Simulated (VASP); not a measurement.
The system is Si2Mo.

```
Mo Si
1.0
    -1.60000    1.60000    3.93050
     1.60000   -1.60000    3.93050
     1.60000    1.60000   -3.93050
Mo Si
1 2
Cartesian
  0.0000 0.0000 0.0000
  0.0000 0.0000 5.2433
  0.0000 0.0000 2.6177
```

```yaml
Program: VASP 6.6.1
Task: relaxation of cell and atoms
Functional: LDA
Potentials_or_basis: VASP PAW LDA potentials, release 64 (Mo_sv, Si)
Cutoff: 600 eV
k_mesh: 12 × 12 × 12
Occupations: fermi-dirac, width 0.05 eV
Spin: no spin polarisation
```

At the start: pressure -5.5 GPa; volume 13.42 Å³/atom.

**Question.** Where does the relaxation end?

**Answer.** Over 7 steps the energy falls by 7.9 meV/atom and the volume is 13.09 Å³/atom (-2.4 %); space group I4/mmm (No. 139, to 0.1 Å) before and after.

Step by step:
| step | energy change (eV) | largest force (eV/Å) | pressure (GPa) | volume (Å³) |
| --- | --- | --- | --- | --- |
| 1 | 0.0000 | 0.3656 | -5.54 | 40.25 |
| 2 | 0.0342 | 0.1273 | 11.17 | 37.60 |
| 3 | -0.0216 | 0.1991 | 0.31 | 39.21 |
| 4 | -0.0216 | 0.1952 | 0.41 | 39.18 |
| 5 | -0.0237 | 0.0260 | 0.13 | 39.26 |
| 6 | -0.0238 | 0.0014 | 0.10 | 39.27 |
| 7 | -0.0238 | 0.0055 | 0.09 | 39.28 |

Final structure:
```xyz
3
Lattice="-1.5884 1.5884 3.8918 1.5884 -1.5884 3.8918 1.5884 1.5884 -3.8918" Properties=species:S:1:pos:R:3 pbc="T T T"
Mo    0.0000    0.0000    7.7835
Si    0.0000    0.0000    5.1744
Si    0.0000    0.0000    2.6091
```

Timing: the LDA cell relaxation behind this (3 atoms in its input) took 5.7 min on one MPI rank of Intel Xeon Platinum 8488C (Sapphire Rapids). Command: `mpirun -np 1 vasp_std > vasp.out`. The host was shared with other jobs.
